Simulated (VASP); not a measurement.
# Na2GdCu2PtSe2 (P1) in VASP: single point with PBE+U

Aim: the single point of Na2GdCu2PtSe2 with PBE+U.

Everything below comes from runs of VASP 6.6.1. Logs are shortened: lines on timing, memory, paths and dates and some standing lists are left out, and cuts for length are marked.

## Step 1: The cell of the first run

The typed cell holds 8 atoms: a = 3.765 Å, b = 4.481 Å, c = 10.117 Å, α = 89.90°, β = 89.91°, γ = 89.93°.

## Step 2: Single point, PBE+U

Contents of INCAR:

```
PREC     = Accurate       # precision mode
ENCUT    = 520            # plane-wave cutoff, eV
EDIFF    = 1E-6           # SCF threshold, eV
ISMEAR   = 1              # smearing method
SIGMA    = 0.1106         # smearing width, eV
LREAL    = False          # projectors in reciprocal space
LASPH    = True           # aspherical terms in the spheres
NELM     = 200            # most SCF steps
ALGO     = Normal         # electronic algorithm
ISIF     = 2              # what is computed and relaxed
LWAVE    = False          # write WAVECAR
LCHARG   = False          # write CHGCAR
LMAXMIX  = 6              # l up to which the mixer works
LDAU     = True           # DFT+U
LDAUTYPE = 2            
LDAUL    = -1 3 -1 -1 2   # shell
LDAUU    = 0 2.04 0 0 5.5 # U, eV
LDAUJ    = 0 0 0 0 0    
LDAUPRINT= 1            
GGA      = PE             # functional
NBANDS   = 48             # bands
GGA_COMPAT= False
```

Contents of KPOINTS:

```
Automatic mesh
0
Gamma
  5 4 2
  0.5 0 0.5
```

Contents of POSCAR:

```
Na2GdCu2PtSe2
1.0
    3.7649480000      0.0024210000      0.0031150000
    0.0028840000      4.4807570000      0.0037540000
    0.0083720000      0.0084720000     10.1167170000
Pt Gd Se Na Cu
1 1 2 2 2
Direct
    0.0310890000      0.9366660000      0.1378770000
    0.5200000000      0.3620100000      0.1188870000
    0.5461430000      0.0897000000      0.3665640000
    0.0049780000      0.6340210000      0.7296290000
    0.5417020000      0.0438580000      0.6572360000
    0.0478360000      0.5576190000      0.4755060000
    0.9584210000      0.1353760000      0.8711930000
    0.5819510000      0.5878700000      0.8873230000
```

Potentials or basis: VASP PAW PBE potentials, release 64 (Pt, Gd, Se, Na_pv, Cu).

Run with:

```
cat potpaw_PBE.64/Pt/POTCAR potpaw_PBE.64/Gd/POTCAR potpaw_PBE.64/Se/POTCAR potpaw_PBE.64/Na_pv/POTCAR potpaw_PBE.64/Cu/POTCAR > POTCAR
mpirun -np 1 vasp_std > vasp.out
```

OUTCAR:

```text
PREC = Accurate
   ENCUT = 520
   EDIFF = 1E-6
   ISMEAR = 1
   LREAL = False
   LASPH = True
   NELM = 200
   ISIF = 2
   GGA = PE

 ion  position               nearest neighbor table
   1  0.031  0.937  0.138-   2 2.66   2 2.71   7 2.85   3 3.02   3 3.10   2 3.17   2 3.22
   2  0.520  0.362  0.119-   8 2.56   1 2.66   1 2.71   3 2.79   7 3.17   1 3.17   1 3.22
   3  0.546  0.090  0.367-   2 2.79   1 3.02   1 3.10
   4  0.005  0.634  0.730-   8 2.26   6 2.60   5 2.63   7 2.66   7 2.67   8 2.70
   5  0.542  0.044  0.657-   4 2.63   7 2.71
   6  0.048  0.558  0.476-   4 2.60
   7  0.958  0.135  0.871-   8 2.48   4 2.66   4 2.67   5 2.71   1 2.85   2 3.17
   8  0.582  0.588  0.887-   4 2.26   7 2.48   2 2.56   4 2.70

  LATTYP: Found a triclinic cell.
 ALAT       =    10.1167240114
 B/A-ratio  =     0.4429061716
 C/A-ratio  =     0.3721511097
 COS(alpha) =     0.0012873698
 COS(beta)  =     0.0016554463
 COS(gamma) =     0.0016757612

  Lattice vectors:

 A1 = (  -0.0083720000,  -0.0084720000, -10.1167170000)
 A2 = (  -0.0028840000,  -4.4807570000,  -0.0037540000)
 A3 = (  -3.7649480000,  -0.0024210000,  -0.0031150000)

Analysis of symmetry for initial positions (statically):
=====================================================================
 Subroutine PRICEL returns:
 Original cell was already a primitive cell.

 Routine SETGRP: Setting up the symmetry group for a
 triclinic supercell.

 Subroutine GETGRP returns: Found  1 space group operations
 (whereof  1 operations were pure point group operations)
 out of a pool of  2 trial point group operations.

The static configuration has the point symmetry C_1 .

Analysis of symmetry for dynamics (positions and initial velocities):
=====================================================================
 Subroutine PRICEL returns:
 Original cell was already a primitive cell.

 Routine SETGRP: Setting up the symmetry group for a
 triclinic supercell.

 Subroutine GETGRP returns: Found  1 space group operations
 (whereof  1 operations were pure point group operations)
 out of a pool of  2 trial point group operations.

The dynamic configuration has the point symmetry C_1 .

 Subroutine INISYM returns: Found  1 space group operations
 (whereof  1 operations are pure point group operations),
 and found     1 'primitive' translations

----------------------------------------------------------------------------------------

                                     Primitive cell

  volume of cell :     170.6669

  direct lattice vectors                    reciprocal lattice vectors
     3.764948000  0.002421000  0.003115000     0.265608210 -0.000170772 -0.000219659
     0.002884000  4.480757000  0.003754000    -0.000143356  0.223176824 -0.000186775
     0.008372000  0.008472000 10.116717000    -0.000081729 -0.000082761  0.098846433

  length of vectors
     3.764950067  4.480759501 10.116724011     0.265608355  0.223176948  0.098846501

  position of ions in fractional coordinates (direct lattice)
     0.031089000  0.936666000  0.137877000
     0.520000000  0.362010000  0.118887000
     0.546143000  0.089700000  0.366564000
     0.004978000  0.634021000  0.729629000
     0.541702000  0.043858000  0.657236000
     0.047836000  0.557619000  0.475506000
     0.958421000  0.135376000  0.871193000
     0.581951000  0.587870000  0.887323000

  ion indices of the primitive-cell ions
   primitive index   ion index
                 1           1
                 2           2
                 3           3
[... 55 lines left out ...]
   number of dos      NEDOS =    301   number of ions     NIONS =      8
   total plane-waves  NPLWV =  80640
   dimension x,y,z NGX =    28 NGY =   36 NGZ =   80
   dimension x,y,z NGXF=    56 NGYF=   72 NGZF=  160
   ions per type =               1   1   2   2   2
   NGX,Y,Z   is equivalent  to a cutoff of  12.36, 13.36, 13.15 a.u.
   NGXF,Y,Z  is equivalent  to a cutoff of  24.73, 26.71, 26.29 a.u.
 SYSTEM =  unknown system
   PREC   = accura    normal or accurate (medium, high low for compatibility)
   ISTART =      0    job   : 0-new  1-cont  2-samecut
   ICHARG =      2    charge: 1-file 2-atom 10-const
   ISPIN  =      1    spin polarized calculation?
   LNONCOLLINEAR =      F non collinear calculations
   LSORBIT =      F    spin-orbit coupling
   LASPH  =      T    aspherical Exc in radial PAW
   ENCUT  =  520.0 eV  38.22 Ry    6.18 a.u.   7.00  8.33 18.81*2*pi/ulx,y,z
   NELM   =    200;   NELMIN=  2; NELMDL= -5     # of ELM steps
   EDIFF  = 0.1E-05   stopping-criterion for ELM
   LREAL  =      F    real-space projection
   EDIFFG = 0.1E-04   stopping-criterion for IOM
   NSW    =      0    number of steps for IOM
   IBRION =     -1    ionic relax: 0-MD 1-quasi-New 2-CG
   NFREE  =      0    steps in history (QN), initial steepest desc. (CG)
   ISIF   =      2    stress and relaxation
   ISYM   =      2    0-nonsym 1-usesym 2-fastsym
   POTIM  = 0.5000    time-step for ionic-motion
   TEBEG  =    0.0;   TEEND  =   0.0 temperature during run
   PSTRESS=    0.0 pullay stress
   NELECT =      76.0000    total number of electrons
   NUPDOWN=      -1.0000    fix difference up-down
   EMIN   =  10.00;   EMAX   =-10.00  energy-range for DOS
   EFERMI =   0.00;   METHOD = LEGACY
   ISMEAR =     1;   SIGMA  =   0.11  broadening in eV -4-tet -1-fermi 0-gaus
   EFERMI_NEDOS =   21; number of points for ismear=-14 and -15
   IALGO  =     38    algorithm
   IMIX   =      4    mixing-type and parameters
     AMIX     =   0.40;   BMIX     =  1.00
     AMIX_MAG =   1.60;   BMIX_MAG =  1.00
  volume/ion in A,a.u.               =      21.33       143.96
  Fermi-wavevector in a.u.,A,eV,Ry     =   1.250152  2.362446 21.264288  1.562881
  Thomas-Fermi vector in A             =   2.384160
   LORBIT       =      0    0 simple, 1 ext, 2 COOP (PROOUT), +10 PAW based schemes
 LDA+U is selected, type is set to LDAUTYPE =  2
   angular momentum for each species LDAUL =    -1    3   -1   -1    2
   U (eV)           for each species LDAUU =   0.0  2.0  0.0  0.0  5.5
   J (eV)           for each species LDAUJ =   0.0  0.0  0.0  0.0  0.0
   GGA     = PE    functional components
   LHFCALC =     F    Hartree Fock is set to
   AEXX    =    0.0000 exact exchange contribution
   IVDW    =     0    specifies the selected vdW correction
   LEPSILON=     F    determine dielectric tensor
   LRPA    =     F    only Hartree local field effects (RPA)
 non-spin polarized calculation
 Methfessel and Paxton  Order N= 1 SIGMA  =   0.11
  energy-cutoff  :      520.00
  volume of cell :      170.67
 maximum number of plane-waves:      4623
   NGX = 15   NGY = 17   NGZ = 37

atom =   2  type =  2  l = 3

 onsite density matrix

spin component  1
[... 91 lines left out ...]
  o =  0.9306  v = -0.2587 -0.1490 -0.4933  0.3950 -0.7152  0.0000  0.0000  0.0000  0.0000  0.0000      0.0000  0.0000  0.0000  0.0000  0.0000  0.0000  0.0000  0.0000  0.0000  0.0000
  o =  0.9306  v =  0.0000  0.0000  0.0000  0.0000  0.0000 -0.2587 -0.1490 -0.4933  0.3950 -0.7152      0.0000  0.0000  0.0000  0.0000  0.0000  0.0000  0.0000  0.0000  0.0000  0.0000
  o =  0.9423  v =  0.6290  0.1031 -0.5435 -0.5216 -0.1622  0.0000  0.0000  0.0000  0.0000  0.0000      0.0000  0.0000  0.0000  0.0000  0.0000  0.0000  0.0000  0.0000  0.0000  0.0000
  o =  0.9423  v =  0.0000  0.0000  0.0000  0.0000  0.0000  0.6290  0.1031 -0.5435 -0.5216 -0.1622      0.0000  0.0000  0.0000  0.0000  0.0000  0.0000  0.0000  0.0000  0.0000  0.0000
  o =  0.9492  v =  0.0000  0.0000  0.0000  0.0000  0.0000  0.2737 -0.9331  0.2129 -0.0515 -0.0799      0.0000  0.0000  0.0000  0.0000  0.0000  0.0000  0.0000  0.0000  0.0000  0.0000
  o =  0.9492  v =  0.2737 -0.9331  0.2129 -0.0515 -0.0799  0.0000  0.0000  0.0000  0.0000  0.0000      0.0000  0.0000  0.0000  0.0000  0.0000  0.0000  0.0000  0.0000  0.0000  0.0000
  o =  0.9538  v = -0.5063 -0.3103 -0.5732 -0.2344  0.5137  0.0000  0.0000  0.0000  0.0000  0.0000      0.0000  0.0000  0.0000  0.0000  0.0000  0.0000  0.0000  0.0000  0.0000  0.0000
  o =  0.9538  v =  0.0000  0.0000  0.0000  0.0000  0.0000 -0.5063 -0.3103 -0.5732 -0.2344  0.5137      0.0000  0.0000  0.0000  0.0000  0.0000  0.0000  0.0000  0.0000  0.0000  0.0000
  o =  0.9584  v =  0.0000  0.0000  0.0000  0.0000  0.0000 -0.4542  0.0114  0.2956 -0.7171 -0.4381      0.0000  0.0000  0.0000  0.0000  0.0000  0.0000  0.0000  0.0000  0.0000  0.0000
  o =  0.9584  v = -0.4542  0.0114  0.2956 -0.7171 -0.4381  0.0000  0.0000  0.0000  0.0000  0.0000      0.0000  0.0000  0.0000  0.0000  0.0000  0.0000  0.0000  0.0000  0.0000  0.0000

 number of electron      75.9999992 magnetization

 Free energy of the ion-electron system (eV)
  ---------------------------------------------------
  ext. energy  EPLUGINS =         0.00000000
  ---------------------------------------------------
  free energy    TOTEN  =       -26.11932218 eV

  energy without entropy =      -26.12789398  energy(sigma->0) =      -26.12217945

 E-fermi :   3.7468     XC(G=0):  -9.7210

 val. band max:        3.7158769995   @ k =   0.5000  -0.0000   0.2500
 cond. band min:       3.7929328963   @ k =   0.1000   0.5000   0.2500
 fundamental gap:      0.0770558968
 Fermi energy:         3.7467827280

 k-point     1 :       0.1000   -0.0000    0.2500
  band No.  band energies     occupation
      1     -37.8596      2.00000
      2     -20.7228      2.00000
      3     -20.7108      2.00000
      4     -20.6899      2.00000
      5     -20.3042      2.00000
      6     -20.2860      2.00000
[... 1009 lines left out ...]
     47       7.6496      0.00000
     48       7.8555      0.00000

------------------------ aborting loop because EDIFF is reached ----------------------------------------

  FORCE on cell =-STRESS in cart. coord.  units (eV):
  Direction    XX          YY          ZZ          XY          YZ          ZX
  --------------------------------------------------------------------------------------
  -------------------------------------------------------------------------------------
  Total        6.2702416     -2.1955284      3.7082475     -0.4542615     -1.7503766     -1.5118463
  in kB       58.8634433    -20.6110655     34.8120901     -4.2644924    -16.4320933    -14.1928309
  external PRESSURE =      24.3548226 kB  Pullay stress =       0.0000000 kB

 VOLUME and BASIS-vectors are now :
 -----------------------------------------------------------------------------
  energy-cutoff  :      520.00
  volume of cell :      170.67
      direct lattice vectors                 reciprocal lattice vectors
     3.764948000  0.002421000  0.003115000     0.265608210 -0.000170772 -0.000219659
     0.002884000  4.480757000  0.003754000    -0.000143356  0.223176824 -0.000186775
     0.008372000  0.008472000 10.116717000    -0.000081729 -0.000082761  0.098846433

 POSITION                                       TOTAL-FORCE (eV/Angst)
 -----------------------------------------------------------------------------------
      0.12090      4.19822      1.39848        -0.325398     -0.997982     -0.731940
      1.95981      1.62434      1.20572        -0.031287      0.897682      1.148553
      2.05953      0.40635      3.71046         0.033092     -0.469066      0.308485
      0.02668      2.84709      7.38385         1.131842     -0.765668      0.581348
      2.04511      0.20340      6.65092        -0.491985      0.727965     -0.491959
      0.18569      2.50270      4.81280         0.023062      0.027483     -1.398942
      3.61609      0.61629      8.81711         0.517662     -0.379058      1.021425
      2.20014      2.64303      8.98082        -0.856988      0.958642     -0.436971
 -----------------------------------------------------------------------------------
    total drift:                                0.003496      0.003284      0.000567

  FREE ENERGIE OF THE ION-ELECTRON SYSTEM (eV)
  ---------------------------------------------------
  free  energy   TOTEN  =       -26.1193221832 eV

  energy  without entropy=      -26.1278939785  energy(sigma->0) =      -26.12217945
```

It took 31 min on 1 thread of Intel Xeon 8259CL, shared host; peak memory 0.42 GiB.

What came out:

| Quantity | Value |
| --- | --- |
| Free energy | -26.1193 eV |
| Pressure | 2.4 GPa |
| Largest force | 1.485 eV/Å |
| Band gap on the k mesh | 0.08 eV (least direct gap 0.15 eV) |

Forces in eV/Å, atoms in the order of the input:
```
Pt  -0.325 -0.998 -0.732
Gd  -0.031  0.898  1.149
Se   0.033 -0.469  0.308
Se   1.132 -0.766  0.581
Na  -0.492  0.728 -0.492
Na   0.023  0.027 -1.399
Cu   0.518 -0.379  1.021
Cu  -0.857  0.959 -0.437
```

Levels at points of the mesh, in eV from the valence-band top:
| k point | band 34 | band 35 | band 36 | band 37 | band 38 | band 39 | band 40 | band 41 | band 42 | band 43 |
| --- | --- | --- | --- | --- | --- | --- | --- | --- | --- | --- |
| (0.10, 0.00, 0.25) | -0.50 | -0.42 | -0.37 | -0.27 | -0.09 | 0.41 | 1.57 | 1.83 | 1.89 | 1.98 |

Eigenvalues of the final occupation matrices:
```csv
site,spin,trace,eigenvalues
site 2 f,1,3.71,0.01 0.01 0.01 0.81 0.94 0.96 0.97
site 2 f,2,3.71,0.01 0.01 0.01 0.81 0.94 0.96 0.97
site 7 d,1,4.72,0.93 0.94 0.95 0.95 0.95
site 7 d,2,4.72,0.93 0.94 0.95 0.95 0.95
site 8 d,1,4.73,0.93 0.94 0.95 0.95 0.96
site 8 d,2,4.73,0.93 0.94 0.95 0.95 0.96
```

Caveat: the stress differs along the axes, from -2 to 6 GPa; spin-orbit coupling is left out, which moves the levels of the heavy elements; a shifted mesh leaves out Γ, where band edges can lie; forces of over 1 eV/Å act on the atoms, so gaps and moduli don't describe the material at rest.
